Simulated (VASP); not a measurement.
**BaTiO3: single point with PBEsol**

Crystal: BaTiO3.

```xyz
5
Lattice="3.9699 0.0000 0.0000 0.0000 3.9699 0.0000 0.0000 0.0000 3.9302" Properties=species:S:1:pos:R:3 pbc="T T T"
Ba    1.9849    1.9849    1.9651
Ti    0.0000    0.0000    0.0000
O     1.9849    0.0000    0.0000
O     0.0000    1.9849    0.0000
O     0.0000    0.0000    1.9651
```

This cell differs from its parent crystal: strain along c alone, the other axes held: -1.0 %.

```json
{
  "Program": "VASP 6.6.1",
  "Task": "single point",
  "Functional": "PBEsol",
  "Potentials or basis": "VASP PAW PBE potentials, release 64 (Ba_sv, Ti_sv, O)",
  "Cutoff": "520 eV",
  "k mesh": "8 × 8 × 8",
  "Occupations": "gaussian, width 0.02 eV",
  "Spin": "no spin polarisation",
  "Dipole correction": "no",
  "Further INCAR settings": "ALGO = Normal; EDIFF = 1e-07; NBANDS = 28"
}
```

```json
{
 "Pressure": "3.9 GPa",
 "Band gap on the k mesh": "1.74 eV (least direct gap 1.85 eV)"
}
```

Stress tensor (GPa, compression positive):
```
3.16 0.00 0.00
0.00 3.16 0.00
0.00 0.00 5.45
```

Levels at points of the mesh, in eV from the valence-band top:
| k point | band 17 | band 18 | band 19 | band 20 | band 21 | band 22 | band 23 | band 24 |
| --- | --- | --- | --- | --- | --- | --- | --- | --- |
| (0.00, 0.00, 0.00) | -1.15 | -0.12 | -0.12 | -0.11 | 1.74 | 1.76 | 1.76 | 4.13 |
| (0.50, 0.00, 0.00) | -1.87 | -1.87 | -0.73 | -0.72 | 1.94 | 3.62 | 3.63 | 4.20 |
| (0.50, 0.50, 0.00) | -1.73 | -0.92 | -0.92 | -0.13 | 3.64 | 3.64 | 4.05 | 5.14 |
| (0.00, 0.00, 0.50) | -1.98 | -1.98 | -0.74 | -0.74 | 1.93 | 3.72 | 3.72 | 4.14 |
| (0.50, 0.00, 0.50) | -1.74 | -0.84 | -0.83 | -0.10 | 3.64 | 3.73 | 4.11 | 5.03 |
| (0.50, 0.50, 0.50) | -2.34 | -0.02 | 0.00 | 0.00 | 4.35 | 4.40 | 4.40 | 6.74 |

It took 57 s on 1 thread of Intel(R) Xeon(R) 6975P-C (Granite Rapids) (shared host), peak memory 0.26 GiB.

Caveat: the cell differs from its parent crystal (strain along c alone, the other axes held: -1.0 %); the cell stands under pressure; the PAW data sets were made with another functional, which shifts forces and pressure a little; spin-orbit coupling is left out, which moves the levels of the heavy elements. A k mesh can miss the band edges.
